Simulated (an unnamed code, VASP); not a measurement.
## Two plane-wave programs on Ga

Contents of INCAR:

```
SYSTEM = Ga
ALGO = Fast ; EDIFF = 1E-7
EDIFFG = -0.01 ; ENCUT = 600
GGA = PE ; IBRION = 2
ISIF = 3 ; ISMEAR = 0
LASPH = .True. ; LCHARG = .False.
LREAL = .False. ; LWAVE = .False.
NELM = 60 ; NSW = 100
PREC = Accurate ; SIGMA = 0.1
```

Contents of KPOINTS:

```
k-points
0
Gamma
  10 10 10
  0 0 0
```

The input POSCAR:

```
Ga
1.0
    4.3617210936      0.0000000000      0.0000000000
    0.0000000000      4.3617210936      0.0000000000
    0.0000000000      0.0000000000      4.3617210936
Ga
4
Direct
    0.8750000000      0.1250000000      0.6250000000
    0.3750000000      0.3750000000      0.3750000000
    0.1250000000      0.6250000000      0.8750000000
    0.6250000000      0.8750000000      0.1250000000
```

Input for the unnamed code:

```yaml
crystal:
  lattice:
    - [4.3617210936, 0.0, 0.0]
    - [0.0, 4.3617210936, 0.0]
    - [0.0, 0.0, 4.3617210936]
  atoms:
    - { symbol: Ga, position: [0.875, 0.125, 0.625] }
    - { symbol: Ga, position: [0.375, 0.375, 0.375] }
    - { symbol: Ga, position: [0.125, 0.625, 0.875] }
    - { symbol: Ga, position: [0.625, 0.875, 0.125] }
basis:
  ecutwfc: 420
kpoints:
  mp_grid: { grid: [10, 10, 10] }
hamiltonian:
  xc: pbe
scf:
  occupations: { method: gaussian, width: 0.1 }
output:
  forces: true
  stress: true
  eigenvalues: true
  write_density: true
  write_potential: true
  elf: true
  volumetric_format: npy
relax:
  adjacent_minimum: "off"
  f_tol: 0.01
  max_steps: 80
  cell: { stress_tol: 0.05 }
```

Alike in both runs: task relaxation of cell and atoms; functional PBE; k mesh 10 × 10 × 10; occupations gaussian, width 0.1 eV; no spin polarisation.

|  | VASP | unnamed code |
| --- | --- | --- |
| version | VASP 6.6.1 | unnamed code |
| potentials or method | VASP PAW PBE potentials, release 64 (Ga_d) | scalar-relativistic, plane waves, PAW |
| plane-wave cutoff (eV) | 600 | 420 |
| valence electrons in the cell | 52 | 52 |

The unnamed code gave:

```
gap on the k mesh at the Fermi level, each at its own relaxed structure (eV)  : none
relaxed volume (Å³/atom)                                                      : 20.80
relaxed length of the cell vector where the two differ most in proportion (Å) : 4.365
```

What did VASP give for the same quantities?

gap on the k mesh at the Fermi level, each at its own relaxed structure (eV): none; relaxed volume (Å³/atom): 20.84; relaxed length of the cell vector where the two differ most in proportion (Å): 4.369.

A gap of «none» marks a metal or a gap that the smearing closes.

Cost of the runs:

- unnamed code: 33 s of wall time on 1 thread of an Arm Neoverse V2, started by `dft run input.yaml --threads 1 --pin off --max-ram 2560MiB --backend cpu --events-out ev --progress --plain --runs-dir out`.

Each time is that of a single run on a host shared with other jobs, which can slow it. The unnamed code's time covers its whole relaxation, of 3 steps. The unnamed code was a development build. These times show the scale of the cost.
